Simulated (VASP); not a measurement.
## Cd: single point with PBE

Crystal: Cd.

```
Cd
1.0
     3.66480    0.00000    0.00000
    -1.83240    3.17381    0.00000
     0.00000    0.00000    5.72252
Cd
2
Direct
  0.66667 0.33333 0.75000
  0.33333 0.66667 0.25000
```

This cell differs from its parent crystal: Hg replaced by Cd, lengths x 1.055, strained.

```yaml
Program: VASP 6.6.1
Task: single point
Functional: PBE
Potentials_or_basis: VASP PAW PBE potentials, release 64 (Cd)
Cutoff: 520 eV
k_mesh: 6 × 6 × 4
Occupations: gaussian, width 0.1 eV
Spin: no spin polarisation
Dipole_correction: no
Further_INCAR_settings: ALGO = Normal; EDIFF = 1e-06; NBANDS = 19
```

```yaml
Pressure: -3.4 GPa
Band_gap_on_the_k_mesh: zero (bands 12 and 13 overlap by 0.78 eV)
```

Stress tensor (GPa, compression positive):
```
-3.10  0.00  0.00
 0.00 -3.10  0.00
 0.00  0.00 -3.94
```

Levels at points of the mesh, in eV from the Fermi level:
| k point | band 9 | band 10 | band 11 | band 12 | band 13 | band 14 | band 15 | band 16 |
| --- | --- | --- | --- | --- | --- | --- | --- | --- |
| (0.00, 0.00, 0.00) | -7.82 | -7.82 | -5.97 | -1.09 | -0.53 | 8.84 | 8.84 | 10.47 |
| (0.50, 0.00, 0.00) | -7.81 | -7.79 | -2.14 | -1.50 | 2.48 | 2.84 | 3.07 | 4.87 |
| (0.00, 0.00, 0.50) | -7.89 | -7.89 | -4.71 | -4.71 | 5.47 | 5.47 | 9.77 | 9.77 |
| (0.50, 0.00, 0.50) | -7.82 | -7.82 | -0.98 | -0.98 | -0.07 | -0.07 | 6.78 | 6.78 |

It took 36 s on 1 thread of Oxide Virtual Turin-like Processor, with other jobs on the host, peak memory 0.15 GiB.

Caveat: the cell differs from its parent crystal (Hg replaced by Cd, lengths x 1.055, strained); the cell stands under tension.
